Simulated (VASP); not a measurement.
## Ti4Ru: relaxation of cell and atoms with PBE

Crystal: Ti4Ru.

```
Ti Ru
1.0
     4.29738    0.00000    0.00000
    -2.14869    3.72164    0.00000
     0.00000    0.00000    4.54091
Ti Ru
4 1
Direct
  0.50000 0.00000 0.50000
  0.00000 0.50000 0.50000
  0.50000 0.50000 0.50000
  0.00000 0.00000 0.00000
  0.00000 0.00000 0.50000
```

The cell was generated, and may not be a known phase.

```json
{
  "Program": "VASP 6.6.1",
  "Task": "relaxation of cell and atoms",
  "Functional": "PBE",
  "Potentials or basis": "VASP PAW PBE potentials, release 64 (Ti_sv, Ru_pv)",
  "Cutoff": "500 eV",
  "k mesh": "4 × 4 × 4",
  "Occupations": "gaussian, width 0.2 eV",
  "Spin": "no spin polarisation",
  "Dipole correction": "no",
  "Further INCAR settings": "ALGO = Normal; EDIFF = 1e-07; IBRION = 2; EDIFFG = -0.08; NSW = 36; ISIF = 3"
}
```

- Relaxed volume: 22.28 Å³/atom
- Relaxed cell: a = 5.300 Å, b = 5.300 Å, c = 4.580 Å, α = 90.00°, β = 90.00°, γ = 120.00°
- Space group after relaxing (to 0.1 Å): P6/mmm (No. 191)
- Energy gained by relaxing: 2044.8 meV/atom
- Ionic steps: 8
- Pressure after relaxing: 0.0 GPa
- Band gap on the k mesh: zero (bands 31 and 32 overlap by 0.65 eV)

Stress tensor (GPa, compression positive):
```
 0.03  0.00  0.00
 0.00  0.03  0.00
 0.00  0.00 -0.15
```

The path:
```tsv
step	energy change (eV)	largest force (eV/Å)	pressure (GPa)	volume (Å³)
1	0.0000	0.0000	96.91	72.62
2	-1.3601	0.0000	-21.99	204.32
3	-9.8985	0.0000	-6.61	122.79
4	-10.0241	0.0000	-4.09	118.26
5	-10.0605	0.0000	-1.47	114.38
6	-10.0584	0.0000	-2.16	115.34
7	-10.2125	0.0000	-0.67	112.35
8	-10.2242	0.0000	-0.03	111.41
```

Final structure:
```
CELL_PARAMETERS angstrom
5.29994 0.00000 0.00000
-2.64997 4.58989 0.00000
0.00000 0.00000 4.57968
ATOMIC_POSITIONS crystal
Ti 0.50000 0.00000 0.50000
Ti 0.00000 0.50000 0.50000
Ti 0.50000 0.50000 0.50000
Ti 0.00000 0.00000 0.00000
Ru 0.00000 0.00000 0.50000
```

Levels at points of the mesh, in eV from the Fermi level:
| k point | band 28 | band 29 | band 30 | band 31 | band 32 | band 33 |
| --- | --- | --- | --- | --- | --- | --- |
| (0.00, 0.00, 0.00) | -0.96 | 0.12 | 0.12 | 0.37 | 0.37 | 1.21 |
| (0.50, 0.00, 0.00) | -0.80 | -0.66 | -0.55 | -0.48 | -0.14 | 0.35 |
| (0.00, 0.00, 0.50) | -1.32 | -0.32 | -0.32 | 0.29 | 0.29 | 0.38 |
| (0.50, 0.00, 0.50) | -1.18 | -1.05 | -0.98 | -0.20 | 0.00 | 0.11 |

It took 13 min on 1 thread of Intel Xeon 8481C, with other jobs on the host, peak memory 0.21 GiB.

Caveat: the k points lie up to 0.34 Å⁻¹ apart in the final cell, too coarse for converged energies and pressures of a metal; the volume moved by over 15 % at a fixed basis, so the end points are rough.
